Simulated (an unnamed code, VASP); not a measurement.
# HfGe in VASP and in the unnamed code

The input INCAR:

```
SYSTEM = HfGe
PREC = Accurate
ENCUT = 520
EDIFF = 1E-6
ISMEAR = -1
SIGMA = 0.05
LREAL = .FALSE.
LASPH = .TRUE.
NELM = 100
ALGO = Normal
ISIF = 2
LWAVE = .FALSE.
LCHARG = .TRUE.
GGA = PE
LELF = .TRUE.
LVHAR = .TRUE.
NBANDS = 19
```

KPOINTS

```
Automatic mesh
0
G
  8 8 8
  0 0 0
```

Contents of POSCAR:

```
HfGe
1.0
    3.5008378700      0.0000000000      0.0000000000
    0.0000000000      3.5008378700      0.0000000000
    0.0000000000      0.0000000000      3.5008378700
Hf Ge
1 1
Direct
   -0.0100570000     -0.0126040000     -0.0007210000
    0.5114190000      0.5098290000      0.4959020000
```

input.yaml

```yaml
crystal:
  lattice:
    - [3.50083787, 0.0, 0.0]
    - [0.0, 3.50083787, 0.0]
    - [0.0, 0.0, 3.50083787]
  atoms:
    - { symbol: Hf, position: [-0.010057, -0.012604, -0.000721] }
    - { symbol: Ge, position: [0.511419, 0.509829, 0.495902] }
kpoints:
  mp_grid: { grid: [8, 8, 8] }
scf:
  occupations: { method: fermi_dirac, width: 0.05 }
hamiltonian:
  xc: pbe
  pseudopotentials: { kind: all_electron, lapw: { basis_error: 0.001 } }
output:
  forces: true
  stress: true
  eigenvalues: true
  populations: true
```

Change from the starting cell: atoms moved at random, drawn with an rms of 0.05 Å.

Alike in both runs: task single point; functional PBE; k mesh 8 × 8 × 8; occupations fermi-dirac, width 0.05 eV; no spin polarisation.

|  | VASP | unnamed code |
| --- | --- | --- |
| version | VASP 6.6.1 | unnamed code |
| potentials or method | VASP PAW PBE potentials, release 64 (Hf_pv, Ge_d), cutoff 520 eV | all-electron LAPW, scalar-relativistic |

The unnamed code gave:

- gap on the k mesh at the Fermi level (eV): none
- pressure (GPa): -11.0
- traceless stress, the component that is largest in VASP (GPa): 0.30
- rms of the force components (eV/Å): 0.114

Problem. Which values does VASP return?

Solution. gap on the k mesh at the Fermi level (eV): none; pressure (GPa): -11.3; traceless stress, the component that is largest in VASP (GPa): 0.30; rms of the force components (eV/Å): 0.110.

Atom by atom the forces differ by 0.004 eV/Å (rms over components). A gap of «none» marks a metal or a gap that the smearing closes. The unnamed code ran all-electron here, and VASP with PAW potentials.

Spin-orbit coupling is off throughout.

Time and hardware:

|  | VASP | unnamed code |
| --- | --- | --- |
| wall time | not given | 166 s |
| run on | 1 core | 1 thread |
| processor | Intel Xeon 6975P-C (Granite Rapids) | Arm Neoverse V1 |
| launch command | `mpirun -np 1 vasp_std > vasp.out` | `dft run input.yaml --threads 1 --pin off --max-ram 3072MiB --backend cpu --events-out ev --progress --plain --runs-dir out` |

Each run was timed once on a host shared with other jobs, which can slow it. A run may also have computed things that aren't shown. The unnamed code was a development build.
